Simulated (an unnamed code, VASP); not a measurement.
## Two plane-wave programs on Sb

File INCAR:

```
PREC = Accurate
ENCUT = 500
EDIFF = 1E-6
ISMEAR = 0
SIGMA = 0.1
LREAL = F
LASPH = T
NELM = 120
ALGO = Normal
ISIF = 2
LWAVE = F
LCHARG = F
GGA = PE
NBANDS = 8
GGA_COMPAT = F
```

KPOINTS

```
Automatic mesh
0
Gamma
  6 6 6
```

The input POSCAR:

```
Sb
1.0
    0.0000000000      3.2719593850      3.2719593850
    3.2719593850      0.0000000000      3.2719593850
    3.2719593850      3.2719593850      0.0000000000
Sb
1
Direct
    0.0000000000      0.0000000000      0.0000000000
```

Input for the unnamed code:

```yaml
crystal:
  lattice:
    - [0.0, 3.271959385, 3.271959385]
    - [3.271959385, 0.0, 3.271959385]
    - [3.271959385, 3.271959385, 0.0]
  atoms:
    - { symbol: Sb, position: [0.0, 0.0, 0.0] }
basis:
  ecutwfc: 420
kpoints:
  mp_grid: { grid: [6, 6, 6] }
hamiltonian:
  xc: pbe
scf:
  occupations: { method: gaussian, width: 0.1 }
output:
  forces: true
  stress: true
  eigenvalues: true
```

Alike in both runs: task single point; functional PBE; k mesh 6 × 6 × 6; occupations gaussian, width 0.1 eV; no spin polarisation.

|  | VASP | unnamed code |
| --- | --- | --- |
| version | VASP 6.6.1 | unnamed code |
| potentials or method | VASP PAW PBE potentials, release 64 (Sb), cutoff 500 eV | scalar-relativistic, plane waves, PAW |
| valence electrons in the cell | 5 | 15 |

|  | VASP | unnamed code | unnamed code less VASP |
| --- | --- | --- | --- |
| gap on the k mesh at the Fermi level (eV) | none | none | - |
| pressure (GPa) | -5.8 | -5.8 | 0.00 |

A gap of «none» marks a metal or a gap that the smearing closes. VASP's potentials hold 5 valence electrons a cell and the unnamed code's 15, so a difference there can come from the potentials and not from the codes.

Spin-orbit coupling is off throughout.

Time and hardware:

- unnamed code: 0.49 s of wall time on 2 threads of an Arm Neoverse V2, started by `dft run input.yaml --threads 2 --pin off --max-ram 5120MiB --backend cpu --events-out ev --progress --plain --runs-dir out`.

Each run was timed once on a shared host, so it is rough. A run may also have computed things that aren't shown. The unnamed code was a development build. These times show the scale of the cost.
